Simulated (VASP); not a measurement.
# PaGeRh (P-6m2) in VASP: notebook

The runs below take PaGeRh through single point, with PBEsol.

All numbers are computed with VASP 6.6.1; they aren't measurements. Logs are shortened: lines on timing, memory, paths and dates and some standing lists are left out, and cuts for length are marked.

### Step 1. The cell of the first run

The structure is hexagonal, space group P-6m2 (No. 187). The conventional cell has a = 4.359 Å, b = 4.359 Å, c = 3.392 Å, α = 90.00°, β = 90.00°, γ = 120.00°. Pa (site symmetry -6m2) has 6 Rh at 3.04 Å and 6 Ge at 3.04 Å and 2 Pa at 3.39 Å within 4.0 Å. Rh (site symmetry -6m2) has 3 Ge at 2.52 Å and 6 Pa at 3.04 Å and 2 Rh at 3.39 Å within 3.4 Å. Within 3.4 Å of Ge (site symmetry -6m2) lie 3 Rh at 2.52 Å and 6 Pa at 3.04 Å and 2 Ge at 3.39 Å.

### Step 2. Single point, PBEsol, collinear spin

INCAR reads:

```
ALGO = Normal
EDIFF = 1E-6
ENCUT = 520
GGA = PS
ISIF = 2
ISMEAR = 0
ISPIN = 2
LASPH = T
LCHARG = F
LMAXMIX = 6
LORBIT = 11
LREAL = F
LWAVE = F
MAGMOM = 0.05 0 0
NBANDS = 32
NELM = 150
PREC = Accurate
SIGMA = 0.05
```

KPOINTS reads:

```
k-points
0
Gamma
  8 8 10
```

POSCAR reads:

```
PaGeRh
1.0
    4.3593124457      0.0000000000      0.0000000000
   -2.1796562229      3.7752753210      0.0000000000
    0.0000000000      0.0000000000      3.3923104503
Pa Rh Ge
1 1 1
Direct
    0.0000000000      0.0000000000      0.0000000000
    0.6666666667      0.3333333333      0.5000000000
    0.3333333333      0.6666666667      0.5000000000
```

Potentials or basis: VASP PAW PBE potentials, release 64 (Pa, Rh_pv, Ge_d).

Command:

```sh
$ cat potpaw_PBE.64/Pa/POTCAR potpaw_PBE.64/Rh_pv/POTCAR potpaw_PBE.64/Ge_d/POTCAR > POTCAR
$ mpirun -np 1 vasp_std > vasp.out
```

OUTCAR:

```text
EDIFF = 1E-6
   ENCUT = 520
   GGA = PS
   ISIF = 2
   ISMEAR = 0
   ISPIN = 2
   LASPH = T
   LORBIT = 11
   LREAL = F
   NELM = 150
   PREC = Accurate

 ion  position               nearest neighbor table
   1  0.000  0.000  0.000-   2 3.04   3 3.04   2 3.04   3 3.04   2 3.04   2 3.04   3 3.04   3 3.04
                             2 3.04   2 3.04   3 3.04   3 3.04
   2  0.667  0.333  0.500-   3 2.52   3 2.52   3 2.52   1 3.04   1 3.04   1 3.04   1 3.04   1 3.04
                             1 3.04
   3  0.333  0.667  0.500-   2 2.52   2 2.52   2 2.52   1 3.04   1 3.04   1 3.04   1 3.04   1 3.04
                             1 3.04

  LATTYP: Found a hexagonal cell.
 ALAT       =     4.3593124457
 C/A-ratio  =     0.7781755707

  Lattice vectors:

 A1 = (   4.3593124457,   0.0000000000,   0.0000000000)
 A2 = (  -2.1796562229,   3.7752753210,   0.0000000000)
 A3 = (   0.0000000000,   0.0000000000,   3.3923104503)

Analysis of symmetry for initial positions (statically):
=====================================================================
 Subroutine PRICEL returns:
 Original cell was already a primitive cell.

 Routine SETGRP: Setting up the symmetry group for a
 hexagonal supercell.

 Subroutine GETGRP returns: Found 12 space group operations
 (whereof 12 operations were pure point group operations)
 out of a pool of 24 trial point group operations.

The static configuration has the point symmetry D_3h.

Analysis of symmetry for dynamics (positions and initial velocities):
=====================================================================
 Subroutine PRICEL returns:
 Original cell was already a primitive cell.

 Routine SETGRP: Setting up the symmetry group for a
 hexagonal supercell.

 Subroutine GETGRP returns: Found 12 space group operations
 (whereof 12 operations were pure point group operations)
 out of a pool of 24 trial point group operations.

The dynamic configuration has the point symmetry D_3h.

Analysis of structural, dynamic, and magnetic symmetry:
=====================================================================
 Subroutine PRICEL returns:
 Original cell was already a primitive cell.

 Routine SETGRP: Setting up the symmetry group for a
 hexagonal supercell.

 Subroutine GETGRP returns: Found 12 space group operations
 (whereof 12 operations were pure point group operations)
 out of a pool of 24 trial point group operations.

The overall configuration has the point symmetry D_3h.

 Subroutine INISYM returns: Found 12 space group operations
 (whereof 12 operations are pure point group operations),
[... 125 lines left out ...]
   AEXX    =    0.0000 exact exchange contribution
   IVDW    =     0    specifies the selected vdW correction
   LEPSILON=     F    determine dielectric tensor
   LRPA    =     F    only Hartree local field effects (RPA)
 spin polarized calculation
 Gauss-broadening in eV      SIGMA  =   0.05
  energy-cutoff  :      520.00
  volume of cell :       55.83
 maximum number of plane-waves:      1516
   NGX = 17   NGY = 17   NGZ = 13

 number of electron      42.0000016 magnetization      -0.0000214

 number of electron      42.0000016 magnetization       0.0000111

 Free energy of the ion-electron system (eV)
  ---------------------------------------------------
  ext. energy  EPLUGINS =         0.00000000
  ---------------------------------------------------
  free energy    TOTEN  =       -25.81797887 eV

  energy without entropy =      -25.81521429  energy(sigma->0) =      -25.81659658

 E-fermi :  10.8808     XC(G=0): -12.6154

 val. band max:       10.8674039049   @ k =   0.2500   0.2500   0.1000
 cond. band min:      10.8838912267   @ k =   0.3750   0.1250   0.5000
 fundamental gap:      0.0164873217
 Fermi energy:        10.8808210430

 spin component 1

 k-point     1 :       0.0000    0.0000    0.0000
  band No.  band energies     occupation
      1     -35.5017      1.00000
      2     -35.5017      1.00000
      3     -35.3517      1.00000
      4     -31.2524      1.00000
      5     -13.1208      1.00000
      6     -13.0975      1.00000
[... 829 lines left out ...]
     31      15.0134      0.00000
     32      16.0993      0.00000

 [... further k-points ...]

 spin component 2

 k-point     1 :       0.0000    0.0000    0.0000
  band No.  band energies     occupation
      1     -35.5017      1.00000
      2     -35.5017      1.00000
      3     -35.3517      1.00000
      4     -31.2524      1.00000
      5     -13.1208      1.00000
      6     -13.0975      1.00000
[... 829 lines left out ...]
     31      15.0134      0.00000
     32      16.0993      0.00000

 [... further k-points ...]

------------------------ aborting loop because EDIFF is reached ----------------------------------------

  FORCE on cell =-STRESS in cart. coord.  units (eV):
  Direction    XX          YY          ZZ          XY          YZ          ZX
  --------------------------------------------------------------------------------------
  -------------------------------------------------------------------------------------
  Total       -0.4799085     -0.4799085     -0.4697981      0.0000000      0.0000000      0.0000000
  in kB      -13.7723105    -13.7723105    -13.4821652      0.0000000      0.0000000      0.0000000
  external PRESSURE =     -13.6755954 kB  Pullay stress =       0.0000000 kB

 VOLUME and BASIS-vectors are now :
 -----------------------------------------------------------------------------
  energy-cutoff  :      520.00
  volume of cell :       55.83
      direct lattice vectors                 reciprocal lattice vectors
     4.359312446  0.000000000  0.000000000     0.229393973  0.132440672  0.000000000
    -2.179656223  3.775275321  0.000000000     0.000000000  0.264881344  0.000000000
     0.000000000  0.000000000  3.392310450     0.000000000  0.000000000  0.294784341

 POSITION                                       TOTAL-FORCE (eV/Angst)
 -----------------------------------------------------------------------------------
      0.00000      0.00000      0.00000        -0.000000      0.000000      0.000000
      2.17966      1.25843      1.69616         0.000000     -0.000000      0.000000
     -0.00000      2.51685      1.69616        -0.000000      0.000000      0.000000
 -----------------------------------------------------------------------------------
    total drift:                                0.000002     -0.000001     -0.000000

  FREE ENERGIE OF THE ION-ELECTRON SYSTEM (eV)
  ---------------------------------------------------
  free  energy   TOTEN  =       -25.8179788695 eV

  energy  without entropy=      -25.8152142862  energy(sigma->0) =      -25.81659658

 total charge

# of ion       s       p       d       f       tot
--------------------------------------------------
    1        2.180   5.928   1.331   1.273  10.712
    2        0.430   6.279   7.229   0.000  13.937
    3        1.135   1.316  10.064   0.000  12.515
--------------------------------------------------
tot          3.745  13.522  18.624   1.273  37.164

 magnetization (x)

# of ion       s       p       d       f       tot
--------------------------------------------------
    1        0.000   0.000  -0.000   0.000   0.000
    2        0.000   0.000  -0.000   0.000  -0.000
    3        0.000  -0.000  -0.000   0.000  -0.000
--------------------------------------------------
tot          0.000  -0.000  -0.000   0.000   0.000
```

OSZICAR:

```text
N       E                     dE             d eps       ncg     rms          rms(c)
DAV:   1     0.443450716195E+03    0.44345E+03   -0.19796E+04  8968   0.263E+03
DAV:   2     0.332777390471E+02   -0.41017E+03   -0.38386E+03  7752   0.601E+02
DAV:   3    -0.229229616779E+02   -0.56201E+02   -0.53140E+02  8696   0.159E+02
DAV:   4    -0.267280979103E+02   -0.38051E+01   -0.37656E+01 11896   0.435E+01
DAV:   5    -0.269316753725E+02   -0.20358E+00   -0.20346E+00 11040   0.750E+00    0.464E+01
DAV:   6    -0.280138701511E+02   -0.10822E+01   -0.22029E+01  9984   0.259E+01    0.243E+01
DAV:   7    -0.265965962505E+02    0.14173E+01   -0.15510E+01 10496   0.237E+01    0.179E+01
DAV:   8    -0.261257749082E+02    0.47082E+00   -0.59944E+00 10712   0.185E+01    0.834E+00
DAV:   9    -0.258506399536E+02    0.27513E+00   -0.45118E-01 11344   0.463E+00    0.228E+00
DAV:  10    -0.258265803298E+02    0.24060E-01   -0.29976E-01 13272   0.312E+00    0.169E+00
DAV:  11    -0.258299172109E+02   -0.33369E-02   -0.10253E-02  9088   0.577E-01    0.121E+00
DAV:  12    -0.258181047493E+02    0.11812E-01   -0.43501E-02 12520   0.130E+00    0.758E-01
DAV:  13    -0.258180137090E+02    0.91040E-04   -0.17872E-03  9024   0.231E-01    0.107E-01
DAV:  14    -0.258180365309E+02   -0.22822E-04   -0.15295E-04 13760   0.746E-02    0.739E-02
DAV:  15    -0.258180144466E+02    0.22084E-04   -0.13704E-05 11280   0.283E-02    0.604E-02
DAV:  16    -0.258179859606E+02    0.28486E-04   -0.26175E-04 12624   0.982E-02    0.320E-02
DAV:  17    -0.258179789680E+02    0.69926E-05   -0.22486E-05 10520   0.329E-02    0.275E-02
DAV:  18    -0.258179788695E+02    0.98513E-07   -0.81341E-07  4840   0.581E-03
   1 F= -.25817979E+02 E0= -.25816597E+02  d E =-.276458E-02  mag=    -0.0000
```

stdout:

```text
POSCAR found type information on POSCAR PaRhGe
 POSCAR found :  3 types and       3 ions
 scaLAPACK will be used
 -----------------------------------------------------------------------------
|                                                                             |
|                                                                             |
|     You enforced a specific xc type in the INCAR file but a different       |
|     I HOPE YOU KNOW WHAT YOU ARE DOING!                                     |
|                                                                             |
 -----------------------------------------------------------------------------

 LDA part: xc-table for (Slater+PW92), standard interpolation
 POSCAR, INCAR and KPOINTS ok, starting setup
 FFT: planning ... GRIDC
 FFT: planning ... GRID_SOFT
 FFT: planning ... GRID
 WAVECAR not read
 entering main loop
```

It took 2.9 min on 1 thread of Intel Xeon Platinum 8488C (Sapphire Rapids), shared host; peak memory 0.34 GiB.

Results:

| Quantity | Value |
| --- | --- |
| Free energy | -25.8180 eV |
| Pressure | -1.4 GPa |
| Band gap on the k mesh | zero (filled and empty bands overlap) |
| Net moment | 0.00 μB per cell |
| Valence electrons inside the program's atomic spheres | Pa 10.71; Rh 13.94; Ge 12.52 |

Caveat: the PAW data sets were made with another functional, which shifts forces and pressure a little; spin-orbit coupling is left out, which moves the levels of the heavy elements.

### Step 3. Single point, PBEsol, collinear spin

This run uses another cell than the first one, of 23.29 Å³/atom.

INCAR reads:

```
ALGO = Fast ; EDIFF = 1E-6
ENCUT = 520 ; GGA = PS
ISIF = 2 ; ISMEAR = 0
ISPIN = 2 ; LASPH = T
LCHARG = F ; LMAXMIX = 6
LORBIT = 11 ; LREAL = F
LWAVE = F ; MAGMOM = 2 0 0
NBANDS = 32 ; NELM = 150
PREC = Accurate ; SIGMA = 0.05
```

KPOINTS reads:

```
k-points
0
Gamma
  6 6 4
```

POSCAR reads:

```
PaGeRh
1.0
    4.2155484166      0.0000000000      0.0000000000
   -2.1077742083      3.6507720196      0.0000000000
    0.0000000000      0.0000000000      4.5399643808
Pa Rh Ge
1 1 1
Direct
    0.0000000000      0.0000000000      0.0000000000
    0.6666666667      0.3333333333      0.5000000000
    0.3333333333      0.6666666667      0.5000000000
```

Potentials or basis: VASP PAW PBE potentials, release 64 (Pa, Rh_pv, Ge_d).

Command:

```sh
$ cat potpaw_PBE.64/Pa/POTCAR potpaw_PBE.64/Rh_pv/POTCAR potpaw_PBE.64/Ge_d/POTCAR > POTCAR
$ mpirun -np 1 vasp_std > vasp.out
```

It took 3.7 min on 1 thread of Intel Xeon 6975P-C (Granite Rapids), shared host; peak memory 0.3 GiB.

It converged, with:

```
Free energy                                           : -24.2598 eV
Pressure                                              : -16.3 GPa
Band gap on the k mesh                                : zero (filled and empty bands overlap)
Net moment                                            : 0.00 μB per cell
Valence electrons inside the program's atomic spheres : Pa 10.21; Rh 13.85; Ge 12.42
```

Stress tensor (GPa, compression positive):
```
-11.41   0.00   0.00
  0.00 -11.41   0.00
  0.00   0.00 -26.00
```

Levels at points of the mesh, in eV from the Fermi level:
Spin up:
```
           k point  band 19  band 20  band 21  band 22  band 23  band 24
(0.00, 0.00, 0.00)    -0.84    -0.32     0.31     0.31     0.68     0.68
(0.50, 0.00, 0.00)    -2.06    -0.48    -0.09     0.22     0.27     0.41
(0.00, 0.00, 0.50)    -1.67    -0.02     0.18     0.18     0.57     0.62
(0.50, 0.00, 0.50)    -1.64    -1.23    -0.70     0.06     0.38     0.45
```
Spin down:
```csv
k point,band 19,band 20,band 21,band 22,band 23,band 24
"(0.00, 0.00, 0.00)",-0.84,-0.32,0.32,0.32,0.69,0.69
"(0.50, 0.00, 0.00)",-2.06,-0.48,-0.09,0.22,0.27,0.41
"(0.00, 0.00, 0.50)",-1.67,-0.02,0.19,0.19,0.58,0.62
"(0.50, 0.00, 0.50)",-1.64,-1.23,-0.70,0.06,0.38,0.45
```

Caveat: the stress differs along the axes, from -26 to -11 GPa; the PAW data sets were made with another functional, which shifts forces and pressure a little; spin-orbit coupling is left out, which moves the levels of the heavy elements.

(Continued in part 2 of 2.)

The gap in the log of VASP goes by the Fermi energy; the results here count the filled bands.